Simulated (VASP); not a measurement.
Set up this calculation in VASP 6.6.1, as the native input.

- Task: single point
- Functional: PBE
- Potentials or basis: VASP PAW PBE potentials, release 64 (Na_pv, Al, O)
- Cutoff: 600 eV
- k mesh: 3 × 3 × 3
- Occupations: gaussian, width 0.15 eV
- Spin: no spin polarisation
- Dipole correction: no
- Further INCAR settings: ALGO = Normal; EDIFF = 1e-06; NBANDS = 30

The structure of Na3AlO3 lies in POSCAR:

```
Na3AlO3
1.0
    3.7866157188     -3.4758888000     -0.1436472602
    3.7866157188      3.4758888000     -0.1436472602
   -3.7805305307      0.0000000000      5.1591009417
Na Al O
3 1 3
Direct
    0.5966523787      0.5966523787      0.0487435010
    0.7618882890      0.3379406716      0.5140974143
    0.3379406716      0.7618882890      0.5140974143
    0.0353613763      0.0353613763      0.1140096359
    0.3827864453      0.9551898035      0.2699301345
    0.9551898035      0.3827864453      0.2699301345
    0.7560410856      0.7560410856      0.8412998356
```

The cell was generated, and may not be a known phase.

The input as run:

INCAR

```
ALGO = Normal
EDIFF = 1E-6
ENCUT = 600
GGA = PE
GGA_COMPAT = False
ISIF = 2
ISMEAR = 0
LASPH = True
LCHARG = False
LREAL = False
LWAVE = False
NBANDS = 30
NELM = 120
PREC = Accurate
SIGMA = 0.15
```

KPOINTS

```
k-points
0
Gamma
  3 3 3
```

Potentials or basis: VASP PAW PBE potentials, release 64 (Na_pv, Al, O).

Run with:

```bash
$ cat potpaw_PBE.64/Na_pv/POTCAR potpaw_PBE.64/Al/POTCAR potpaw_PBE.64/O/POTCAR > POTCAR
$ mpirun -np 1 vasp_std > vasp.out
```

It gave:

```
Pressure               : 0.1 GPa
Largest force          : 0.091 eV/Å
Band gap on the k mesh : 1.64 eV (least direct gap 1.82 eV)
```

Caveat: the k points lie up to 0.45 Å⁻¹ apart.

Wall time 110 s on 1 thread of Intel(R) Xeon(R) Processor (Emerald Rapids) (shared host), peak memory 0.3 GiB.
